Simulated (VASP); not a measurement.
Runs of VASP 6.6.1 on Au. The structure is that of space group Im-3m (No. 229), or close to it. The cells are those of the table. This isn't the form of Au at room conditions, which is fcc.

```csv
task,cell,gap on the mesh (eV),pressure (GPa)
relaxation of cell and atoms,"relaxed from a = 2.870 Å, angles 109.5°, 1 atom",none,0.0
relaxation of cell and atoms,"relaxed to 20 GPa from a = 2.870 Å, angles 109.5°, 1 atom",none,20.0
single point,"a = 2.842 Å, angles 109.5°, 1 atom",none,0.3
single point,"a = 2.749 Å, angles 109.5°, 1 atom",none,(a)
```

Alike in all rows: level r2SCAN; potentials or basis VASP PAW PBE potentials, release 64 (Au); no spin polarisation; k mesh 9 × 9 × 9; cutoff (eV) 550; smearing fermi-dirac 0.1 eV.

Q: Estimate the missing entries.

A: (a) 20.6.

Caveats: the PAW data sets were made with another functional, which shifts forces and pressure a little; spin-orbit coupling is left out, which moves the levels of the heavy elements; the cell is relaxed towards a set pressure, so the run minimises the enthalpy, not the energy (at least some runs); the cell stands under pressure (at least some runs).

A k mesh can miss the band edges, and the runs leave out spin-orbit coupling on Au.

A gap of «none» marks levels without a gap at the run's occupations.

Wall time of the runs: r2SCAN cell relaxation (2 runs), 40 to 65 s each; r2SCAN single point (2 runs), 51 to 62 s each. They ran on one MPI rank of Intel Xeon (Emerald Rapids) or Intel Xeon 8481C. Launch command: `mpirun -np 1 vasp_std > vasp.out`. Each time covers all that its run computed. The hosts were shared with other jobs, which can slow a run.
